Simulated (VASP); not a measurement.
# H10SO4 in VASP: single point with PBE

Aim: the single point of H10SO4 with PBE.

Program: VASP 6.6.1. These are calculated values, not measurements. Logs are shortened: lines on timing, memory, paths and dates and some standing lists are left out, and cuts for length are marked.

### 1 The cell of the first run

The cell holds a disordered packing, 15 atoms: a = 6.162 Å, b = 6.162 Å, c = 6.162 Å, α = 90.00°, β = 90.00°, γ = 90.00°.

### 2 Single point, PBE

INCAR

```
SYSTEM = H10SO4
ALGO = Normal
EDIFF = 1E-6
ENCUT = 520
GGA = PE
GGA_COMPAT = .FALSE.
ISIF = 2
ISMEAR = -1
LASPH = .TRUE.
LCHARG = .FALSE.
LREAL = .FALSE.
LWAVE = .FALSE.
NBANDS = 33
NELM = 120
PREC = Accurate
SIGMA = 0.02
```

KPOINTS

```
k-points
0
G
  1 1 1
  0 0 0
```

POSCAR

```
H10SO4
1.0
    6.1622400000      0.0000000000      0.0000000000
    0.0000000000      6.1622400000      0.0000000000
    0.0000000000      0.0000000000      6.1622400000
O H S
4 10 1
Direct
    0.4198960118      0.7938184816      0.1529800852
    0.0524484603      0.0533572208     -0.0735933686
   -0.0339649218      0.6235719479      1.0615782573
    0.0976755206      0.2372351612      0.3239081892
    0.2904301033      0.7027477021      0.1590817625
    0.4407163629      0.8592654619      0.2992256063
    0.0907624500     -0.0946733655     -0.0713863790
   -0.0811717817      0.1015052968     -0.1210436465
   -0.1846568780      0.6519382562      1.0596795970
    0.0069617542      0.4772939710      1.1094504596
    0.0378433816      0.1298878330      0.2092583216
    0.0142967492      0.2289751779      0.4512644753
    0.8131458690      0.0218751623      0.4907955549
    0.4932459625      0.0343219349      0.5203464974
    0.6630543439     -0.0873545983      0.6159935348
```

Potentials or basis: VASP PAW PBE potentials, release 64 (O, H, S).

Started as:

```sh
cat potpaw_PBE.64/O/POTCAR potpaw_PBE.64/H/POTCAR potpaw_PBE.64/S/POTCAR > POTCAR
mpirun -np 1 vasp_gam > vasp.out
```

OUTCAR:

```text
SYSTEM = H10SO4
   EDIFF = 1E-6
   ENCUT = 520
   GGA = PE
   ISIF = 2
   ISMEAR = -1
   LASPH = .TRUE.
   LREAL = .FALSE.
   NELM = 120
   PREC = Accurate

 ion  position               nearest neighbor table
   1  0.420  0.794  0.153-   5 0.98   6 1.00
   2  0.052  0.053  0.926-   8 0.92   7 0.94
   3  0.966  0.624  0.062-   9 0.94  10 0.98
   4  0.098  0.237  0.324-  12 0.94  11 1.04
   5  0.290  0.703  0.159-   1 0.98
   6  0.441  0.859  0.299-   1 1.00
   7  0.091  0.905  0.929-   2 0.94
   8  0.919  0.102  0.879-   2 0.92
   9  0.815  0.652  0.060-   3 0.94
  10  0.007  0.477  0.109-   3 0.98
  11  0.038  0.130  0.209-   4 1.04
  12  0.014  0.229  0.451-   4 0.94
  13  0.813  0.022  0.491-  15 1.38
  14  0.493  0.034  0.520-  15 1.42
  15  0.663  0.913  0.616-  13 1.38  14 1.42

  LATTYP: Found a simple cubic cell.
 ALAT       =     6.1622400000

  Lattice vectors:

 A1 = (   6.1622400000,   0.0000000000,   0.0000000000)
 A2 = (   0.0000000000,   6.1622400000,   0.0000000000)
 A3 = (   0.0000000000,   0.0000000000,   6.1622400000)

Analysis of symmetry for initial positions (statically):
=====================================================================
 Subroutine PRICEL returns:
 Original cell was already a primitive cell.

 Routine SETGRP: Setting up the symmetry group for a
 simple cubic supercell.

 Subroutine GETGRP returns: Found  1 space group operations
 (whereof  1 operations were pure point group operations)
 out of a pool of 48 trial point group operations.

The static configuration has the point symmetry C_1 .

Analysis of symmetry for dynamics (positions and initial velocities):
=====================================================================
 Subroutine PRICEL returns:
 Original cell was already a primitive cell.

 Routine SETGRP: Setting up the symmetry group for a
 simple cubic supercell.

 Subroutine GETGRP returns: Found  1 space group operations
 (whereof  1 operations were pure point group operations)
 out of a pool of 48 trial point group operations.

The dynamic configuration has the point symmetry C_1 .

 Subroutine INISYM returns: Found  1 space group operations
[... 109 lines left out ...]
   PSTRESS=    0.0 pullay stress
   NELECT =      40.0000    total number of electrons
   NUPDOWN=      -1.0000    fix difference up-down
   EMIN   =  10.00;   EMAX   =-10.00  energy-range for DOS
   EFERMI =   0.00;   METHOD = LEGACY
   ISMEAR =    -1;   SIGMA  =   0.02  broadening in eV -4-tet -1-fermi 0-gaus
   EFERMI_NEDOS =   21; number of points for ismear=-14 and -15
   IALGO  =     38    algorithm
   IMIX   =      4    mixing-type and parameters
     AMIX     =   0.40;   BMIX     =  1.00
     AMIX_MAG =   1.60;   BMIX_MAG =  1.00
  volume/ion in A,a.u.               =      15.60       105.27
  Fermi-wavevector in a.u.,A,eV,Ry     =   0.908565  1.716940 11.231489  0.825491
  Thomas-Fermi vector in A             =   2.032507
   LORBIT       =      0    0 simple, 1 ext, 2 COOP (PROOUT), +10 PAW based schemes
   GGA     = PE    functional components
   LHFCALC =     F    Hartree Fock is set to
   AEXX    =    0.0000 exact exchange contribution
   IVDW    =     0    specifies the selected vdW correction
   LEPSILON=     F    determine dielectric tensor
   LRPA    =     F    only Hartree local field effects (RPA)
 non-spin polarized calculation
  energy-cutoff  :      520.00
  volume of cell :      234.00
 maximum number of plane-waves:      3178
 NGX is ok and might be reduce to    48
   NGX = 23   NGY = 23   NGZ = 23

 number of electron      40.0000010 magnetization

 Free energy of the ion-electron system (eV)
  ---------------------------------------------------
  ext. energy  EPLUGINS =         0.00000000
  ---------------------------------------------------
  free energy    TOTEN  =       -68.36216338 eV

  energy without entropy =      -68.36216338  energy(sigma->0) =      -68.36216338

 E-fermi :  -3.2986     XC(G=0):  -5.6003

 val. band max:       -3.8735461098   @ k =   0.0000   0.0000   0.0000
 cond. band min:       0.1815446719   @ k =   0.0000   0.0000   0.0000
 fundamental gap:      4.0550907817
 Fermi energy:        -3.2986044274

 k-point     1 :       0.0000    0.0000    0.0000
  band No.  band energies     occupation
      1     -23.2033      2.00000
      2     -22.6830      2.00000
      3     -22.5418      2.00000
      4     -22.0975      2.00000
      5     -16.1509      2.00000
      6     -11.9131      2.00000
[... 24 lines left out ...]
     31       6.3263      0.00000
     32       6.3690      0.00000
 [bands above 32 left out]

------------------------ aborting loop because EDIFF is reached ----------------------------------------

  FORCE on cell =-STRESS in cart. coord.  units (eV):
  Direction    XX          YY          ZZ          XY          YZ          ZX
  --------------------------------------------------------------------------------------
  -------------------------------------------------------------------------------------
  Total        1.7909171      0.8769562      0.3892249      0.6701262     -0.0421214     -0.6696061
  in kB       12.2622518      6.0044418      2.6649887      4.5882954     -0.2884017     -4.5847340
  external PRESSURE =       6.9772274 kB  Pullay stress =       0.0000000 kB

 VOLUME and BASIS-vectors are now :
 -----------------------------------------------------------------------------
  energy-cutoff  :      520.00
  volume of cell :      234.00
      direct lattice vectors                 reciprocal lattice vectors
     6.162240000  0.000000000  0.000000000     0.162278652  0.000000000  0.000000000
     0.000000000  6.162240000  0.000000000     0.000000000  0.162278652  0.000000000
     0.000000000  0.000000000  6.162240000     0.000000000  0.000000000  0.162278652

 POSITION                                       TOTAL-FORCE (eV/Angst)
 -----------------------------------------------------------------------------------
      2.58750      4.89170      0.94270         0.268793      0.252027      0.416413
      0.32320      0.32880      5.70874         2.952602      1.986013      1.408266
      5.95294      3.84260      0.37946         2.070404     -0.088703     -0.322393
      0.60190      1.46190      1.99600         0.449402     -0.696599     -2.581303
      1.78970      4.33050      0.98030         0.036293      0.194817      0.266423
      2.71580      5.29500      1.84390        -0.272849     -0.740782     -0.988087
      0.55930      5.57884      5.72234        -0.555108     -1.704589     -0.189188
      5.66204      0.62550      5.41634        -2.626220     -0.304595     -1.157524
      5.02434      4.01740      0.36776        -1.431564     -0.268375      0.304419
      0.04290      2.94120      0.67446        -0.674221      0.161205      0.287750
      0.23320      0.80040      1.28950         0.915466      1.022795      0.925152
      0.08810      1.41100      2.78080        -0.947223     -0.008132      1.416292
      5.01080      0.13480      3.02440        -0.539722     -0.563873      0.278338
      3.03950      0.21150      3.20650         0.921725     -0.469645      0.780270
      4.08590      5.62394      3.79590        -0.567778      1.228436     -0.844827
 -----------------------------------------------------------------------------------
    total drift:                               -0.000776     -0.000066      0.000728

  FREE ENERGIE OF THE ION-ELECTRON SYSTEM (eV)
  ---------------------------------------------------
  free  energy   TOTEN  =       -68.3621633759 eV

  energy  without entropy=      -68.3621633759  energy(sigma->0) =      -68.36216338
```

OSZICAR:

```text
N       E                     dE             d eps       ncg     rms          rms(c)
DAV:   1     0.306736839061E+03    0.30674E+03   -0.19178E+04    66   0.103E+03
DAV:   2    -0.356615469095E+02   -0.34240E+03   -0.32603E+03    83   0.254E+02
DAV:   3    -0.750781120886E+02   -0.39417E+02   -0.39158E+02    83   0.906E+01
DAV:   4    -0.758084735594E+02   -0.73036E+00   -0.72941E+00    76   0.140E+01
DAV:   5    -0.758185586668E+02   -0.10085E-01   -0.10081E-01   100   0.159E+00    0.188E+01
DAV:   6    -0.687026030428E+02    0.71160E+01   -0.23223E+01    76   0.247E+01    0.820E+00
DAV:   7    -0.684886956737E+02    0.21391E+00   -0.93010E-01    76   0.466E+00    0.515E+00
DAV:   8    -0.683618863047E+02    0.12681E+00   -0.24306E-01    92   0.297E+00    0.580E-01
DAV:   9    -0.683603233232E+02    0.15630E-02   -0.30433E-02    84   0.949E-01    0.390E-01
DAV:  10    -0.683623586185E+02   -0.20353E-02   -0.27335E-03    68   0.288E-01    0.178E-01
DAV:  11    -0.683624831297E+02   -0.12451E-03   -0.76199E-04    76   0.176E-01    0.461E-02
DAV:  12    -0.683622094775E+02    0.27365E-03   -0.16881E-04    68   0.773E-02    0.490E-02
DAV:  13    -0.683621646053E+02    0.44872E-04   -0.51971E-05    84   0.372E-02    0.176E-02
DAV:  14    -0.683621632597E+02    0.13456E-05   -0.14438E-05    68   0.236E-02    0.803E-03
DAV:  15    -0.683621633759E+02   -0.11616E-06   -0.29074E-06    84   0.101E-02
   1 F= -.68362163E+02 E0= -.68362163E+02  d E =-.389708E-12
```

stdout:

```text
POSCAR found type information on POSCAR O H S
 POSCAR found :  3 types and      15 ions
 scaLAPACK will be used
 LDA part: xc-table for (Slater+PW92), standard interpolation
 POSCAR, INCAR and KPOINTS ok, starting setup
 FFT: planning ... GRIDC
 FFT: planning ... GRID_SOFT
 FFT: planning ... GRID
 WAVECAR not read
 entering main loop
```

Run time: 33 s. Hardware: 1 thread of Intel Xeon (Emerald Rapids), shared host; peak memory 0.3 GiB.

What came out:

| Quantity | Value |
| --- | --- |
| Free energy | -68.3622 eV |
| Pressure | 0.7 GPa |
| Largest force | 3.827 eV/Å |

Forces in eV/Å, atoms in the order of the input:
```
O    0.269  0.252  0.416
O    2.953  1.986  1.408
O    2.070 -0.089 -0.322
O    0.449 -0.697 -2.581
H    0.036  0.195  0.266
H   -0.273 -0.741 -0.988
H   -0.555 -1.705 -0.189
H   -2.626 -0.305 -1.158
H   -1.432 -0.268  0.304
H   -0.674  0.161  0.288
H    0.915  1.023  0.925
H   -0.947 -0.008  1.416
H   -0.540 -0.564  0.278
H    0.922 -0.470  0.780
S   -0.568  1.228 -0.845
```

Levels at points of the mesh, in eV from the Fermi level:
| k point | band 17 | band 18 | band 19 | band 20 | band 21 | band 22 | band 23 | band 24 |
| --- | --- | --- | --- | --- | --- | --- | --- | --- |
| (0.00, 0.00, 0.00) | -1.48 | -1.42 | -1.12 | -0.57 | 3.48 | 4.84 | 6.10 | 6.77 |

Caveat: the k points lie up to 1.02 Å⁻¹ apart, too coarse for converged energies, forces and pressures; the atoms stand as in a frame of molecular dynamics.
